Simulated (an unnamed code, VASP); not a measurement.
Two plane-wave programs on SbS

Contents of INCAR:

```
SYSTEM = SbS
PREC = Accurate ; ENCUT = 600
EDIFF = 1E-6 ; ISMEAR = 0
SIGMA = 0.1 ; LREAL = .FALSE.
LASPH = .TRUE. ; NELM = 60
ALGO = Normal ; ISIF = 3
LWAVE = .FALSE. ; LCHARG = .FALSE.
GGA = PE ; IBRION = 2
NSW = 80 ; EDIFFG = -0.05
```

KPOINTS

```
regular mesh
0
G
  8 8 8
  0 0 0
```

Contents of POSCAR:

```
SbS
1.0
    0.0000000000      2.4327416522      2.4327416522
    2.4327416522      0.0000000000      2.4327416522
    2.4327416522      2.4327416522      0.0000000000
Sb S
1 1
Direct
    0.5000000000      0.5000000000      0.5000000000
    0.0000000000      0.0000000000      0.0000000000
```

Input for the unnamed code:

```yaml
crystal:
  lattice:
    - [0.0, 2.4327416522, 2.4327416522]
    - [2.4327416522, 0.0, 2.4327416522]
    - [2.4327416522, 2.4327416522, 0.0]
  atoms:
    - { symbol: Sb, position: [0.5, 0.5, 0.5] }
    - { symbol: S, position: [0.0, 0.0, 0.0] }
basis:
  ecutwfc: 420
kpoints:
  mp_grid: { grid: [8, 8, 8] }
hamiltonian:
  xc: pbe
scf:
  occupations: { method: gaussian, width: 0.1 }
output:
  forces: true
  stress: true
  eigenvalues: true
relax:
  adjacent_minimum: "off"
  f_tol: 0.05
  max_steps: 60
  cell: { stress_tol: 0.5 }
```

Alike in both runs: task relaxation of cell and atoms; functional PBE; k mesh 8 × 8 × 8; occupations gaussian, width 0.1 eV; no spin polarisation.

|  | VASP | unnamed code |
| --- | --- | --- |
| version | VASP 6.6.1 | unnamed code |
| potentials or method | VASP PAW PBE potentials, release 64 (Sb, S), cutoff 600 eV | scalar-relativistic, plane waves, PAW |
| valence electrons in the cell | 11 | 21 |

```tsv
	VASP	unnamed code	unnamed code less VASP
gap on the k mesh at the Fermi level, each at its own relaxed structure (eV)	none	none	-
relaxed volume (Å³/atom)	24.15	24.26	+0.114
relaxed cell length with the largest relative difference (Å)	4.088	4.094	+0.0064
```

A gap of «none» marks a metal or a gap that the smearing closes. VASP's potentials hold 11 valence electrons a cell and the unnamed code's 21, so a difference there can come from the potentials and not from the codes.

Neither program's run includes spin-orbit coupling. Noted on VASP's run: the volume moved by over 15 %.

Cost of the runs:

- unnamed code: 13 s of wall time on 1 thread (processor not recorded), started by `dft run input.yaml --threads 1 --pin off --max-ram 1331MiB --backend cpu --events-out ev --progress --plain --runs-dir out`.

Each run was timed once on a shared host, so it is rough. The unnamed code's time covers its whole relaxation, of 10 steps. The unnamed code was a development build.
